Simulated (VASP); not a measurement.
# Sn (Fd-3m) in VASP: single point with PBE

Aim: the single point of Sn with PBE.

All numbers are computed with VASP 6.6.1; they aren't measurements. Logs are shortened: lines on timing, memory, paths and dates and some standing lists are left out, and cuts for length are marked.

### Step 1. The cell of the first run

It takes space group Fd-3m (No. 227, cubic). Conventional cell: a = 6.467 Å, b = 6.467 Å, c = 6.467 Å, α = 90.00°, β = 90.00°, γ = 90.00°. Sn (site symmetry -43m) has 4 Sn at 2.80 Å within 3.7 Å.

This isn't the form of Sn at room conditions, which is tetragonal (white tin).

### Step 2. Single point, PBE

The input, INCAR:

```
PREC = Accurate
ENCUT = 500
EDIFF = 1E-6
ISMEAR = -1
SIGMA = 0.1
LREAL = F
LASPH = T
NELM = 120
ALGO = Normal
ISIF = 2
LWAVE = F
LCHARG = T
GGA = PE
LELF = T
LVHAR = T
NBANDS = 21
GGA_COMPAT = F
```

The input, KPOINTS:

```
regular mesh
0
Gamma
  10 10 10
```

The input, POSCAR:

```
Sn
1.0
    4.5726370000      0.0000000000      0.0000000000
    2.2863185000      3.9600198043      0.0000000000
    2.2863185000      1.3200066014      3.7335424763
Sn
2
Direct
    0.0000000000      0.0000000000      0.0000000000
    0.2500000000      0.2500000000      0.2500000000
```

Potentials or basis: VASP PAW PBE potentials, release 64 (Sn_d).

Run with:

```sh
> cat potpaw_PBE.64/Sn_d/POTCAR > POTCAR
> mpirun -np 1 vasp_std > vasp.out
```

OUTCAR:

```text
PREC = Accurate
   ENCUT = 500
   EDIFF = 1E-6
   ISMEAR = -1
   LREAL = F
   LASPH = T
   NELM = 120
   ISIF = 2
   GGA = PE

 ion  position               nearest neighbor table
   1  0.000  0.000  0.000-   2 2.80   2 2.80   2 2.80   2 2.80
   2  0.250  0.250  0.250-   1 2.80   1 2.80   1 2.80   1 2.80

  LATTYP: Found a face centered cubic cell.
 ALAT       =     6.4666852612

  Lattice vectors:

 A1 = (   4.5726370000,   0.0000000000,   0.0000000000)
 A2 = (   2.2863185000,   3.9600198043,   0.0000000000)
 A3 = (   2.2863185000,   1.3200066014,   3.7335424763)

Analysis of symmetry for initial positions (statically):
=====================================================================
 Subroutine PRICEL returns:
 Original cell was already a primitive cell.

 Routine SETGRP: Setting up the symmetry group for a
 face centered cubic supercell.

 Subroutine GETGRP returns: Found 48 space group operations
 (whereof 24 operations were pure point group operations)
 out of a pool of 48 trial point group operations.

The static configuration has the point symmetry T_d .
 The point group associated with its full space group is O_h .

Analysis of symmetry for dynamics (positions and initial velocities):
=====================================================================
 Subroutine PRICEL returns:
 Original cell was already a primitive cell.

 Routine SETGRP: Setting up the symmetry group for a
 face centered cubic supercell.

 Subroutine GETGRP returns: Found 48 space group operations
 (whereof 24 operations were pure point group operations)
 out of a pool of 48 trial point group operations.

The dynamic configuration has the point symmetry T_d .
 The point group associated with its full space group is O_h .

 Subroutine INISYM returns: Found 48 space group operations
 (whereof 24 operations are pure point group operations),
 and found     1 'primitive' translations

----------------------------------------------------------------------------------------

                                     Primitive cell

  volume of cell :      67.6060

  direct lattice vectors                    reciprocal lattice vectors
     4.572637000  0.000000000  0.000000000     0.218692190 -0.126261995 -0.089280713
     2.286318500  3.960019804  0.000000000     0.000000000  0.252523990 -0.089280713
     2.286318500  1.320006601  3.733542476     0.000000000  0.000000000  0.267842138
[... 79 lines left out ...]
   LNONCOLLINEAR =      F non collinear calculations
   LSORBIT =      F    spin-orbit coupling
   LASPH  =      T    aspherical Exc in radial PAW
   ENCUT  =  500.0 eV  36.75 Ry    6.06 a.u.   8.34  8.34  8.34*2*pi/ulx,y,z
   NELM   =    120;   NELMIN=  2; NELMDL= -5     # of ELM steps
   EDIFF  = 0.1E-05   stopping-criterion for ELM
   LREAL  =      F    real-space projection
   EDIFFG = 0.1E-04   stopping-criterion for IOM
   NSW    =      0    number of steps for IOM
   IBRION =     -1    ionic relax: 0-MD 1-quasi-New 2-CG
   NFREE  =      0    steps in history (QN), initial steepest desc. (CG)
   ISIF   =      2    stress and relaxation
   ISYM   =      2    0-nonsym 1-usesym 2-fastsym
   POTIM  = 0.5000    time-step for ionic-motion
   TEBEG  =    0.0;   TEEND  =   0.0 temperature during run
   PSTRESS=    0.0 pullay stress
   NELECT =      28.0000    total number of electrons
   NUPDOWN=      -1.0000    fix difference up-down
   EMIN   =  10.00;   EMAX   =-10.00  energy-range for DOS
   EFERMI =   0.00;   METHOD = LEGACY
   ISMEAR =    -1;   SIGMA  =   0.10  broadening in eV -4-tet -1-fermi 0-gaus
   EFERMI_NEDOS =   21; number of points for ismear=-14 and -15
   IALGO  =     38    algorithm
   IMIX   =      4    mixing-type and parameters
     AMIX     =   0.40;   BMIX     =  1.00
     AMIX_MAG =   1.60;   BMIX_MAG =  1.00
  volume/ion in A,a.u.               =      33.80       228.11
  Fermi-wavevector in a.u.,A,eV,Ry     =   1.220298  2.306028 20.260795  1.489126
  Thomas-Fermi vector in A             =   2.355520
   LORBIT       =      0    0 simple, 1 ext, 2 COOP (PROOUT), +10 PAW based schemes
   GGA     = PE    functional components
   LHFCALC =     F    Hartree Fock is set to
   AEXX    =    0.0000 exact exchange contribution
   IVDW    =     0    specifies the selected vdW correction
   LEPSILON=     F    determine dielectric tensor
   LRPA    =     F    only Hartree local field effects (RPA)
 non-spin polarized calculation
  energy-cutoff  :      500.00
  volume of cell :       67.61
 maximum number of plane-waves:      1759
 NGX is ok and might be reduce to    36

 number of electron      28.0000008 magnetization

 Free energy of the ion-electron system (eV)
  ---------------------------------------------------
  ext. energy  EPLUGINS =         0.00000000
  ---------------------------------------------------
  free energy    TOTEN  =        -7.62778210 eV

  energy without entropy =       -7.62199022  energy(sigma->0) =       -7.62488616

 E-fermi :   5.7870     XC(G=0):  -8.9230

 val. band max:        5.7684186337   @ k =   0.5000   0.0000  -0.0000
 cond. band min:       5.8313927743   @ k =   0.4000   0.0000   0.0000
 fundamental gap:      0.0629741405
 Fermi energy:         5.7870077387

 k-point     1 :       0.0000    0.0000    0.0000
  band No.  band energies     occupation
      1     -15.9520      2.00000
      2     -15.9520      2.00000
      3     -15.9520      2.00000
      4     -15.8908      2.00000
      5     -15.8908      2.00000
      6     -15.5731      2.00000
[... 565 lines left out ...]
     20      15.1100      0.00000
     21      15.2218      0.00000

 [... further k-points ...]

------------------------ aborting loop because EDIFF is reached ----------------------------------------

  FORCE on cell =-STRESS in cart. coord.  units (eV):
  Direction    XX          YY          ZZ          XY          YZ          ZX
  --------------------------------------------------------------------------------------
  -------------------------------------------------------------------------------------
  Total        1.5933073      1.5933073      1.5933073      0.0000000     -0.0000000      0.0000000
  in kB       37.7593869     37.7593869     37.7593869      0.0000000     -0.0000000      0.0000000
  external PRESSURE =      37.7593869 kB  Pullay stress =       0.0000000 kB

 VOLUME and BASIS-vectors are now :
 -----------------------------------------------------------------------------
  energy-cutoff  :      500.00
  volume of cell :       67.61
      direct lattice vectors                 reciprocal lattice vectors
     4.572637000  0.000000000  0.000000000     0.218692190 -0.126261995 -0.089280713
     2.286318500  3.960019804  0.000000000     0.000000000  0.252523990 -0.089280713
     2.286318500  1.320006601  3.733542476     0.000000000  0.000000000  0.267842138

 POSITION                                       TOTAL-FORCE (eV/Angst)
 -----------------------------------------------------------------------------------
      0.00000      0.00000      0.00000        -0.000000     -0.000000      0.000000
      2.28632      1.32001      0.93339         0.000000      0.000000     -0.000000
 -----------------------------------------------------------------------------------
    total drift:                                0.000000      0.000000      0.000000

  FREE ENERGIE OF THE ION-ELECTRON SYSTEM (eV)
  ---------------------------------------------------
  free  energy   TOTEN  =        -7.6277820989 eV

  energy  without entropy=       -7.6219902203  energy(sigma->0) =       -7.62488616
```

stdout:

```text
POSCAR found type information on POSCAR Sn
 POSCAR found :  1 types and       2 ions
 scaLAPACK will be used
 LDA part: xc-table for (Slater+PW92), standard interpolation
 POSCAR, INCAR and KPOINTS ok, starting setup
 FFT: planning ... GRIDC
 FFT: planning ... GRID_SOFT
 FFT: planning ... GRID
 WAVECAR not read
 entering main loop
```

Wall time 43 s (1 thread of Intel Xeon 8481C, shared host); peak memory 0.22 GiB.

What came out:

- Free energy: -7.6278 eV
- Pressure: 3.8 GPa
- Band gap on the k mesh: zero (bands 14 and 15 overlap by 0.07 eV)

Caveat: the cell stands under pressure; spin-orbit coupling is left out, which moves the levels of the heavy elements.

The gap in the log of VASP goes by the Fermi energy; the results here count the filled bands.